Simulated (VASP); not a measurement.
# Mo (Imma) in VASP: further runs, part 2 of 2

VASP 6.6.1. Earlier steps stand in the parts before.

### Step 3. Single point, PBEsol (atoms displaced along a vibrational mode)

INCAR reads:

```
  ALGO = Fast
  EDIFF = 1E-6
  ENCUT = 520
  GGA = PS
  ISIF = 2
  ISMEAR = 0
  LASPH = True
  LCHARG = True
  LELF = True
  LREAL = False
  LVHAR = True
  LWAVE = False
  NBANDS = 21
  NELM = 80
  PREC = Accurate
  SIGMA = 0.15
```

KPOINTS reads:

```
k-points
0
Gamma
  24 24 24
```

POSCAR reads:

```
Mo
1.0
    2.7423354246      0.0000000000      0.0000000000
    1.3711677123     -2.3749321434     -2.4920710754
    1.3711677123      2.3749321434     -2.4920710754
Mo
2
Direct
    0.8776284428      0.2500000000      0.2500000000
    0.1223715572      0.7500000000      0.7500000000
```

Potentials or basis: VASP PAW PBE potentials, release 64 (Mo_sv).

Command:

```sh
> cat potpaw_PBE.64/Mo_sv/POTCAR > POTCAR
> mpirun -np 1 vasp_std > vasp.out
```

OUTCAR:

```text
EDIFF = 1E-6
   ENCUT = 520
   GGA = PS
   ISIF = 2
   ISMEAR = 0
   LASPH = True
   LREAL = False
   NELM = 80
   PREC = Accurate

 ion  position               nearest neighbor table
   1  0.878  0.250  0.250-   2 2.47   2 2.47   2 2.59   2 2.59   2 3.15   2 3.15   2 3.22   2 3.22

   2  0.122  0.750  0.750-   1 2.47   1 2.47   1 2.59   1 2.59   1 3.15   1 3.15   1 3.22   1 3.22

  LATTYP: Found a body centered orthorhombic cell.
 ALAT       =     2.7423354246
 B/A-ratio  =     1.7320508076
[... 770 lines left out ...]
------------------------ aborting loop because EDIFF is reached ----------------------------------------

  FORCE on cell =-STRESS in cart. coord.  units (eV):
  Direction    XX          YY          ZZ          XY          YZ          ZX
  --------------------------------------------------------------------------------------
  -------------------------------------------------------------------------------------
  Total       -1.2704972      2.8358993      0.4342786      0.0000000      0.0000000     -0.0000000
  in kB      -62.7078767    139.9713620     21.4346712      0.0000000      0.0000000     -0.0000000
  external PRESSURE =      32.8993855 kB  Pullay stress =       0.0000000 kB

 VOLUME and BASIS-vectors are now :
 -----------------------------------------------------------------------------
  energy-cutoff  :      520.00
  volume of cell :       32.46
      direct lattice vectors                 reciprocal lattice vectors
     2.742335425  0.000000000  0.000000000     0.364652694  0.000000000  0.200636332
     1.371167712 -2.374932143 -2.492071075     0.000000000 -0.210532331 -0.200636332
     1.371167712  2.374932143 -2.492071075     0.000000000  0.210532331 -0.200636332

 POSITION                                       TOTAL-FORCE (eV/Angst)
 -----------------------------------------------------------------------------------
      3.09234      0.00000     -1.24604         0.031620      0.000000      0.000000
      2.39234      0.00000     -3.73811        -0.031620      0.000000     -0.000000
 -----------------------------------------------------------------------------------
    total drift:                                0.000000      0.000000     -0.000000

  FREE ENERGIE OF THE ION-ELECTRON SYSTEM (eV)
  ---------------------------------------------------
  free  energy   TOTEN  =       -21.7264086110 eV

  energy  without entropy=      -21.7059349970  energy(sigma->0) =      -21.71617180
```

stdout:

```text
POSCAR found type information on POSCAR Mo
 POSCAR found :  1 types and       2 ions
 scaLAPACK will be used
 -----------------------------------------------------------------------------
|                                                                             |
|                                                                             |
|     You enforced a specific xc type in the INCAR file but a different       |
|     I HOPE YOU KNOW WHAT YOU ARE DOING!                                     |
|                                                                             |
 -----------------------------------------------------------------------------

 LDA part: xc-table for (Slater+PW92), standard interpolation
 POSCAR, INCAR and KPOINTS ok, starting setup
 FFT: planning ... GRIDC
 FFT: planning ... GRID_SOFT
 FFT: planning ... GRID
 WAVECAR not read
 entering main loop
```

It took 8.3 min on 1 thread of Intel Xeon 6975P-C (Granite Rapids), shared host; peak memory 1 GiB.

What came out:

```yaml
Free_energy: -21.7264 eV
Pressure: 3.3 GPa
Largest_force: 0.032 eV/Å
Band_gap_on_the_k_mesh: zero (bands 14 and 15 overlap by 2.45 eV)
```

Forces in eV/Å, atoms in the order of the input:
```
Mo   0.032  0.000  0.000
Mo  -0.032  0.000  0.000
```

Caveat: the cell differs from its parent crystal (atoms displaced along a vibrational mode); the stress differs along the axes, from -6 to 14 GPa; the PAW data sets were made with another functional, which shifts forces and pressure a little.

### Step 4. Single point, PBEsol

INCAR reads:

```
SYSTEM = Mo
  ALGO = Fast
  EDIFF = 1E-7
  ENCUT = 520
  GGA = PS
  ISIF = 2
  ISMEAR = 0
  LASPH = .True.
  LCHARG = .True.
  LELF = .True.
  LREAL = .False.
  LVHAR = .True.
  LWAVE = .False.
  NBANDS = 21
  NELM = 100
  PREC = Accurate
  SIGMA = 0.15
```

KPOINTS reads:

```
k-points
0
Gamma
  24 24 24
  0 0 0
```

POSCAR reads:

```
Mo
1.0
    2.7423354246      0.0000000000      0.0000000000
    1.3711677123     -2.3749321434     -2.4920710754
    1.3711677123      2.3749321434     -2.4920710754
Mo
2
Direct
    0.8411631735      0.2500000000      0.2500000000
    0.1588368265      0.7500000000      0.7500000000
```

Command:

```sh
> cat potpaw_PBE.64/Mo_sv/POTCAR > POTCAR
> mpirun -np 1 vasp_std > vasp.out
```

It took 8.7 min on 1 thread of Intel Xeon 6975P-C (Granite Rapids), shared host; peak memory 1 GiB.

It converged, with:

```yaml
Free_energy: -21.7275 eV
Pressure: 2.7 GPa
Largest_force: 0.009 eV/Å
Band_gap_on_the_k_mesh: zero (bands 14 and 15 overlap by 1.87 eV)
```

Forces on the atoms (eV/Å):
```
Mo  -0.009  0.000  0.000
Mo   0.009  0.000  0.000
```

Stress tensor (GPa, compression positive):
```
-6.10  0.00  0.00
 0.00 12.99  0.00
 0.00  0.00  1.30
```

Levels at points of the mesh, in eV from the Fermi level:
```tsv
k point	band 12	band 13	band 14	band 15	band 16	band 17
(0.00, 0.00, 0.00)	-3.23	-1.96	0.08	0.29	2.17	2.37
(0.50, 0.00, 0.00)	-2.07	-0.72	-0.72	0.28	1.23	2.16
(0.00, 0.50, 0.00)	-2.75	-1.29	-1.29	0.73	0.73	2.47
(0.50, 0.50, 0.00)	-2.86	-0.58	0.41	0.68	2.01	3.82
(0.00, 0.50, 0.50)	-1.54	0.13	0.42	0.68	0.94	1.24
```

Caveat: the stress differs along the axes, from -6 to 13 GPa; the PAW data sets were made with another functional, which shifts forces and pressure a little.

### Step 5. Overview

```tsv
cell	further INCAR settings	gap on the mesh (eV)	pressure (GPa)	largest force (eV/Å)
as given, atomic positions A	ALGO = Fast; EDIFF = 1e-07; NBANDS = 21	none	1.0	0.08
as given, atomic positions B	ALGO = Fast; EDIFF = 1e-06; NBANDS = 21	none	3.3	0.03
as given, atomic positions C	ALGO = Fast; EDIFF = 1e-07; NBANDS = 21	none	2.7	0.01
```

Alike in all rows: task single point; level PBEsol; potentials or basis VASP PAW PBE potentials, release 64 (Mo_sv); no spin polarisation; k mesh 24 × 24 × 24; cutoff (eV) 520; smearing gaussian 0.15 eV.

Caveats: the PAW data sets were made with another functional, which shifts forces and pressure a little; the stress differs along the axes, from -6 to 14 GPa (at least some runs); the stress differs along the axes, from -6 to 13 GPa (at least some runs).

Total energies depend on the potentials used, so only differences within one code and one set of settings carry meaning.
